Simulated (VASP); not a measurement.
# Pb (Fm-3m) in VASP: notebook

The runs below take Pb through single point, relaxation of cell and atoms, with PBE.

Everything below comes from runs of VASP 6.6.1. Logs are shortened: lines on timing, memory, paths and dates and some standing lists are left out, and cuts for length are marked.

## Step 1: The cell of the first run

The structure is cubic, space group Fm-3m (No. 225). The conventional cell has a = 5.071 Å, b = 5.071 Å, c = 5.071 Å, α = 90.00°, β = 90.00°, γ = 90.00°. Pb (site symmetry m-3m) has 12 Pb at 3.59 Å within 4.7 Å.

## Step 2: Single point, PBE (atoms taken out, then relaxed in part)

INCAR reads:

```
SYSTEM = Pb
ALGO = Normal ; EDIFF = 1E-6
ENCUT = 500 ; GGA = PE
GGA_COMPAT = .False. ; ISIF = 2
ISMEAR = 0 ; LASPH = .True.
LCHARG = .True. ; LELF = .True.
LREAL = .False. ; LVHAR = .True.
LWAVE = .False. ; NBANDS = 13
NELM = 120 ; PREC = Accurate
SIGMA = 0.1
```

KPOINTS reads:

```
k-points
0
Gamma
  6 6 6
  0 0 0
```

POSCAR reads:

```
Pb
1.0
    0.0000000000      2.5352839711      2.5352839711
    2.5352839711      0.0000000000      2.5352839711
    2.5352839711      2.5352839711      0.0000000000
Pb
1
Direct
    0.0000000000      0.0000000000      0.0000000000
```

Potentials or basis: VASP PAW PBE potentials, release 64 (Pb_d).

Launch:

```console
cat potpaw_PBE.64/Pb_d/POTCAR > POTCAR
mpirun -np 1 vasp_std > vasp.out
```

OUTCAR:

```text
SYSTEM = Pb
   EDIFF = 1E-6
   ENCUT = 500
   GGA = PE
   ISIF = 2
   ISMEAR = 0
   LASPH = .True.
   LREAL = .False.
   NELM = 120
   PREC = Accurate

 ion  position               nearest neighbor table
   1  0.000  0.000  0.000-

  LATTYP: Found a face centered cubic cell.
 ALAT       =     5.0705679422

  Lattice vectors:

 A1 = (   0.0000000000,   2.5352839711,   2.5352839711)
 A2 = (   2.5352839711,   0.0000000000,   2.5352839711)
 A3 = (   2.5352839711,   2.5352839711,   0.0000000000)

Analysis of symmetry for initial positions (statically):
=====================================================================
 Subroutine PRICEL returns:
 Original cell was already a primitive cell.

 Routine SETGRP: Setting up the symmetry group for a
 face centered cubic supercell.

 Subroutine GETGRP returns: Found 48 space group operations
 (whereof 48 operations were pure point group operations)
 out of a pool of 48 trial point group operations.

The static configuration has the point symmetry O_h .

Analysis of symmetry for dynamics (positions and initial velocities):
=====================================================================
 Subroutine PRICEL returns:
 Original cell was already a primitive cell.

 Routine SETGRP: Setting up the symmetry group for a
 face centered cubic supercell.

 Subroutine GETGRP returns: Found 48 space group operations
 (whereof 48 operations were pure point group operations)
 out of a pool of 48 trial point group operations.

The dynamic configuration has the point symmetry O_h .

 Subroutine INISYM returns: Found 48 space group operations
 (whereof 48 operations are pure point group operations),
 and found     1 'primitive' translations

----------------------------------------------------------------------------------------

                                     Primitive cell

  volume of cell :      32.5919

  direct lattice vectors                    reciprocal lattice vectors
     0.000000000  2.535283971  2.535283971    -0.197216567  0.197216567  0.197216567
     2.535283971  0.000000000  2.535283971     0.197216567 -0.197216567  0.197216567
     2.535283971  2.535283971  0.000000000     0.197216567  0.197216567 -0.197216567

  length of vectors
     3.585432976  3.585432976  3.585432976     0.341589113  0.341589113  0.341589113

  position of ions in fractional coordinates (direct lattice)
     0.000000000  0.000000000  0.000000000

  ion indices of the primitive-cell ions
   primitive index   ion index
                 1           1

----------------------------------------------------------------------------------------

 KPOINTS: k-points

Automatic generation of k-mesh.
 Grid dimensions read from file:
 generate k-points for:    6    6    6

 Generating k-lattice:

  Cartesian coordinates                     Fractional coordinates (reciprocal lattice)
    -0.032869428  0.032869428  0.032869428     0.166666667  0.000000000  0.000000000
     0.032869428 -0.032869428  0.032869428     0.000000000  0.166666667  0.000000000
     0.032869428  0.032869428 -0.032869428     0.000000000  0.000000000  0.166666667

  Length of vectors
     0.056931519  0.056931519  0.056931519

  Shift w.r.t. Gamma in fractional coordinates (k-lattice)
     0.000000000  0.000000000  0.000000000

 Subroutine IBZKPT returns following result:
 ===========================================

 Found     16 irreducible k-points:

 Following reciprocal coordinates:
            Coordinates               Weight
  0.000000  0.000000  0.000000      1.000000
  0.166667  0.000000  0.000000      8.000000
  0.333333  0.000000  0.000000      8.000000
  0.500000  0.000000  0.000000      4.000000
  0.166667  0.166667  0.000000      6.000000
  0.333333  0.166667  0.000000     24.000000
[... 8 lines left out ...]
 -0.333333  0.333333  0.166667     24.000000
 -0.333333  0.500000  0.166667     12.000000
   k-points           NKPTS =     16   k-points in BZ     NKDIM =     16   number of bands    NBANDS=     13
   number of dos      NEDOS =    301   number of ions     NIONS =      1
   total plane-waves  NPLWV =  21952
   dimension x,y,z NGX =    28 NGY =   28 NGZ =   28
   dimension x,y,z NGXF=    56 NGYF=   56 NGZF=   56
   ions per type =               1
   NGX,Y,Z   is equivalent  to a cutoff of  12.98, 12.98, 12.98 a.u.
   NGXF,Y,Z  is equivalent  to a cutoff of  25.97, 25.97, 25.97 a.u.
 SYSTEM =  Pb
   PREC   = accura    normal or accurate (medium, high low for compatibility)
   ISTART =      0    job   : 0-new  1-cont  2-samecut
   ICHARG =      2    charge: 1-file 2-atom 10-const
   ISPIN  =      1    spin polarized calculation?
   LNONCOLLINEAR =      F non collinear calculations
   LSORBIT =      F    spin-orbit coupling
   LASPH  =      T    aspherical Exc in radial PAW
   ENCUT  =  500.0 eV  36.75 Ry    6.06 a.u.   6.54  6.54  6.54*2*pi/ulx,y,z
   NELM   =    120;   NELMIN=  2; NELMDL= -5     # of ELM steps
   EDIFF  = 0.1E-05   stopping-criterion for ELM
   LREAL  =      F    real-space projection
   EDIFFG = 0.1E-04   stopping-criterion for IOM
   NSW    =      0    number of steps for IOM
   IBRION =     -1    ionic relax: 0-MD 1-quasi-New 2-CG
   NFREE  =      0    steps in history (QN), initial steepest desc. (CG)
   ISIF   =      2    stress and relaxation
   ISYM   =      2    0-nonsym 1-usesym 2-fastsym
   POTIM  = 0.5000    time-step for ionic-motion
   TEBEG  =    0.0;   TEEND  =   0.0 temperature during run
   PSTRESS=    0.0 pullay stress
   NELECT =      14.0000    total number of electrons
   NUPDOWN=      -1.0000    fix difference up-down
   EMIN   =  10.00;   EMAX   =-10.00  energy-range for DOS
   EFERMI =   0.00;   METHOD = LEGACY
   ISMEAR =     0;   SIGMA  =   0.10  broadening in eV -4-tet -1-fermi 0-gaus
   EFERMI_NEDOS =   21; number of points for ismear=-14 and -15
   IALGO  =     38    algorithm
   IMIX   =      4    mixing-type and parameters
     AMIX     =   0.40;   BMIX     =  1.00
     AMIX_MAG =   1.60;   BMIX_MAG =  1.00
  volume/ion in A,a.u.               =      32.59       219.94
  Fermi-wavevector in a.u.,A,eV,Ry     =   1.235229  2.334245 20.759651  1.525791
  Thomas-Fermi vector in A             =   2.369887
   LORBIT       =      0    0 simple, 1 ext, 2 COOP (PROOUT), +10 PAW based schemes
   GGA     = PE    functional components
   LHFCALC =     F    Hartree Fock is set to
   AEXX    =    0.0000 exact exchange contribution
   IVDW    =     0    specifies the selected vdW correction
   LEPSILON=     F    determine dielectric tensor
   LRPA    =     F    only Hartree local field effects (RPA)
 non-spin polarized calculation
 Gauss-broadening in eV      SIGMA  =   0.10
  energy-cutoff  :      500.00
  volume of cell :       32.59
 maximum number of plane-waves:       869
 NGX is ok and might be reduce to    28
   NGX = 13   NGY = 13   NGZ = 13

 number of electron      14.0000003 magnetization

 Free energy of the ion-electron system (eV)
  ---------------------------------------------------
  ext. energy  EPLUGINS =         0.00000000
  ---------------------------------------------------
  free energy    TOTEN  =        -3.47473963 eV

  energy without entropy =       -3.46413011  energy(sigma->0) =       -3.46943487

 E-fermi :   6.5838     XC(G=0):  -9.8349

 val. band max:        6.5100646820   @ k =  -0.3333   0.3333   0.1667
 cond. band min:       6.6165342536   @ k =   0.3333   0.1667   0.0000
 fundamental gap:      0.1064695716
 Fermi energy:         6.5837590438

 k-point     1 :       0.0000    0.0000    0.0000
  band No.  band energies     occupation
      1     -10.5034      2.00000
      2     -10.5034      2.00000
      3     -10.5034      2.00000
      4     -10.3945      2.00000
      5     -10.3945      2.00000
      6      -4.7753      2.00000
      7      13.3695      0.00000
      8      13.3695      0.00000
      9      13.3695      0.00000
     10      16.2133      0.00000
     11      16.9530      0.00000
     12      18.4756      0.00000
     13      18.4756      0.00000

 k-point     2 :       0.1667    0.0000    0.0000
  band No.  band energies     occupation
      1     -10.5038      2.00000
      2     -10.4798      2.00000
      3     -10.4798      2.00000
      4     -10.3892      2.00000
      5     -10.3892      2.00000
      6      -4.2815      2.00000
      7       9.5285      0.00000
      8      12.8501      0.00000
      9      12.8501      0.00000
     10      15.4266      0.00000
     11      18.7867      0.00000
     12      18.9677      0.00000
     13      19.1083      0.00000

 k-point     3 :       0.3333    0.0000    0.0000
  band No.  band energies     occupation
      1     -10.5115      2.00000
      2     -10.4834      2.00000
      3     -10.4834      2.00000
      4     -10.3263      2.00000
      5     -10.3263      2.00000
      6      -2.8698      2.00000
      7       5.0363      2.00000
      8      12.0427      0.00000
      9      12.0427      0.00000
     10      15.0938      0.00000
     11      16.7574      0.00000
     12      17.7968      0.00000
     13      17.7968      0.00000

 k-point     4 :       0.5000    0.0000    0.0000
  band No.  band energies     occupation
      1     -10.5183      2.00000
      2     -10.4958      2.00000
      3     -10.4958      2.00000
      4     -10.2833      2.00000
      5     -10.2833      2.00000
      6      -1.5537      2.00000
      7       2.6498      2.00000
      8      11.6984      0.00000
      9      11.6984      0.00000
     10      15.3543      0.00000
     11      15.6958      0.00000
     12      17.2917      0.00000
     13      17.2917      0.00000

 k-point     5 :       0.1667    0.1667    0.0000
  band No.  band energies     occupation
      1     -10.5358      2.00000
      2     -10.4437      2.00000
      3     -10.4437      2.00000
      4     -10.4298      2.00000
      5     -10.3696      2.00000
      6      -4.1170      2.00000
      7      10.4444      0.00000
      8      11.4554      0.00000
      9      11.4554      0.00000
     10      14.6695      0.00000
     11      16.0558      0.00000
     12      20.9429      0.00000
     13      21.2078      0.00000
[... 129 lines left out ...]
 k-point    14 :       0.5000    0.3333    0.1667
  band No.  band energies     occupation
      1     -10.5238      2.00000
      2     -10.4888      2.00000
      3     -10.4096      2.00000
      4     -10.3226      2.00000
      5     -10.3125      2.00000
      6      -1.7211      2.00000
      7       5.4040      2.00000
      8       7.2556      0.00000
      9       9.3944      0.00000
     10      15.3264      0.00000
     11      16.3521      0.00000
     12      18.3351      0.00000
     13      23.0904      0.00000

 k-point    15 :      -0.3333    0.3333    0.1667
  band No.  band energies     occupation
      1     -10.5054      2.00000
      2     -10.4697      2.00000
      3     -10.3973      2.00000
      4     -10.3691      2.00000
      5     -10.2811      2.00000
      6      -0.6729      2.00000
      7       4.1183      2.00000
      8       6.5101      1.70268
      9       8.4676      0.00000
     10      15.5479      0.00000
     11      17.3733      0.00000
     12      20.1687      0.00000
     13      20.2165      0.00000

 k-point    16 :      -0.3333    0.5000    0.1667
  band No.  band energies     occupation
      1     -10.5437      2.00000
      2     -10.5131      2.00000
      3     -10.3552      2.00000
      4     -10.3352      2.00000
      5     -10.2542      2.00000
      6      -0.2413      2.00000
      7       4.3222      2.00000
      8       6.4913      1.80891
      9       7.1278      0.00000
     10      14.9015      0.00000
     11      15.8664      0.00000
     12      20.8702      0.00000
     13      21.0194      0.00000

------------------------ aborting loop because EDIFF is reached ----------------------------------------

  FORCE on cell =-STRESS in cart. coord.  units (eV):
  Direction    XX          YY          ZZ          XY          YZ          ZX
  --------------------------------------------------------------------------------------
  -------------------------------------------------------------------------------------
  Total        0.0123108      0.0123108      0.0123108      0.0000000     -0.0000000      0.0000000
  in kB        0.6051829      0.6051829      0.6051829      0.0000000     -0.0000000      0.0000000
  external PRESSURE =       0.6051829 kB  Pullay stress =       0.0000000 kB

 VOLUME and BASIS-vectors are now :
 -----------------------------------------------------------------------------
  energy-cutoff  :      500.00
  volume of cell :       32.59
      direct lattice vectors                 reciprocal lattice vectors
     0.000000000  2.535283971  2.535283971    -0.197216567  0.197216567  0.197216567
     2.535283971  0.000000000  2.535283971     0.197216567 -0.197216567  0.197216567
     2.535283971  2.535283971  0.000000000     0.197216567  0.197216567 -0.197216567

 POSITION                                       TOTAL-FORCE (eV/Angst)
 -----------------------------------------------------------------------------------
      0.00000      0.00000      0.00000        -0.000000     -0.000000     -0.000000
 -----------------------------------------------------------------------------------
    total drift:                               -0.000000     -0.000000     -0.000000

  FREE ENERGIE OF THE ION-ELECTRON SYSTEM (eV)
  ---------------------------------------------------
  free  energy   TOTEN  =        -3.4747396281 eV

  energy  without entropy=       -3.4641301112  energy(sigma->0) =       -3.46943487
```

Wall time 4.5 s (1 thread of Intel Xeon Platinum 8488C (Sapphire Rapids), shared host); peak memory 0.15 GiB.

What came out:

```yaml
Free_energy: -3.4747 eV
Pressure: 0.1 GPa
Band_gap_on_the_k_mesh: zero (bands 7 and 8 overlap by 8.26 eV)
```

Levels at points of the mesh, in eV from the Fermi level:
```tsv
k point	band 3	band 4	band 5	band 6	band 7	band 8	band 9	band 10	band 11	band 12
(0.00, 0.00, 0.00)	-17.09	-16.98	-16.98	-11.36	6.79	6.79	6.79	9.63	10.37	11.89
(0.50, 0.00, 0.00)	-17.08	-16.87	-16.87	-8.14	-3.93	5.11	5.11	8.77	9.11	10.71
(0.50, 0.50, 0.00)	-16.88	-16.84	-16.84	-6.89	-3.07	1.89	1.89	5.11	6.35	17.78
```

Caveat: the cell differs from its parent crystal (atoms taken out, then relaxed in part); spin-orbit coupling is left out, which moves the levels of the heavy elements.

## Step 3: Single point, PBE (atoms taken out)

INCAR reads:

```
SYSTEM = Pb
PREC = Accurate ; ENCUT = 500
EDIFF = 1E-6 ; ISMEAR = 0
SIGMA = 0.1 ; LREAL = .FALSE.
LASPH = .TRUE. ; NELM = 120
ALGO = Normal ; ISIF = 2
LWAVE = .FALSE. ; LCHARG = .FALSE.
GGA = PE ; NBANDS = 13
GGA_COMPAT = .FALSE.
```

KPOINTS reads:

```
regular mesh
0
G
  6 6 6
  0 0 0
```

POSCAR reads:

```
Pb
1.0
    0.0000000000      3.3491018438      3.3491018438
    3.3491018438      0.0000000000      3.3491018438
    3.3491018438      3.3491018438      0.0000000000
Pb
1
Direct
    0.0000000000      0.0000000000      0.0000000000
```

Potentials or basis: VASP PAW PBE potentials, release 64 (Pb_d).

Launch:

```console
cat potpaw_PBE.64/Pb_d/POTCAR > POTCAR
mpirun -np 1 vasp_std > vasp.out
```

It took 7.8 s on 1 thread of Intel Xeon Platinum 8488C (Sapphire Rapids), shared host; peak memory 0.2 GiB.

The run converged. Its results:

| Property | Result |
| --- | --- |
| Free energy | -2.1651 eV |
| Pressure | -4.7 GPa |
| Band gap on the k mesh | zero (bands 7 and 8 overlap by 2.67 eV) |

Levels at points of the mesh, in eV from the Fermi level:
```csv
k point,band 4,band 5,band 6,band 7,band 8,band 9,band 10,band 11
"(0.00, 0.00, 0.00)",-17.45,-17.45,-8.71,2.27,2.27,2.27,3.46,7.75
"(0.50, 0.00, 0.00)",-17.45,-17.45,-8.17,-1.39,1.81,1.81,4.56,7.25
"(0.50, 0.50, 0.00)",-17.44,-17.44,-7.99,-1.06,0.87,0.87,3.83,4.83
```

Caveat: the cell differs from its parent crystal (atoms taken out); the cell stands under tension; spin-orbit coupling is left out, which moves the levels of the heavy elements.

## Step 4: Single point, PBE (atoms taken out, then relaxed in part)

INCAR reads:

```
ALGO = Normal
EDIFF = 1E-6
ENCUT = 500
GGA = PE
GGA_COMPAT = F
ISIF = 2
ISMEAR = 0
LASPH = T
LCHARG = T
LELF = T
LREAL = F
LVHAR = T
LWAVE = F
NBANDS = 13
NELM = 120
PREC = Accurate
SIGMA = 0.1
```

KPOINTS reads:

```
k-points
0
Gamma
  12 12 12
```

POSCAR reads:

```
Pb
1.0
    0.0000000000      2.5263886742      2.5263886742
    2.5263886742      0.0000000000      2.5263886742
    2.5263886742      2.5263886742      0.0000000000
Pb
1
Direct
    0.0000000000      0.0000000000      0.0000000000
```

Launch:

```console
cat potpaw_PBE.64/Pb_d/POTCAR > POTCAR
mpirun -np 1 vasp_std > vasp.out
```

It took 13 s on 1 thread of Intel Xeon Platinum 8488C (Sapphire Rapids), shared host; peak memory 0.17 GiB.

The run converged. Its results:

| Item | Value |
| --- | --- |
| Free energy | -3.5549 eV |
| Pressure | -0.1 GPa |
| Band gap on the k mesh | zero (bands 7 and 8 overlap by 8.36 eV) |

Levels at points of the mesh, in eV from the Fermi level:
```csv
k point,band 3,band 4,band 5,band 6,band 7,band 8,band 9,band 10,band 11,band 12
"(0.00, 0.00, 0.00)",-17.07,-16.96,-16.96,-11.39,6.90,6.90,6.90,9.67,10.52,12.00
"(0.50, 0.00, 0.00)",-17.06,-16.84,-16.84,-8.12,-3.95,5.20,5.20,8.89,9.15,10.80
"(0.50, 0.50, 0.00)",-16.85,-16.82,-16.82,-6.85,-3.08,1.94,1.94,5.16,6.42,17.87
```

Caveat: the cell differs from its parent crystal (atoms taken out, then relaxed in part); spin-orbit coupling is left out, which moves the levels of the heavy elements.

[end of part 1 of 2]

The gap in the log of VASP goes by the Fermi energy; the results here count the filled bands.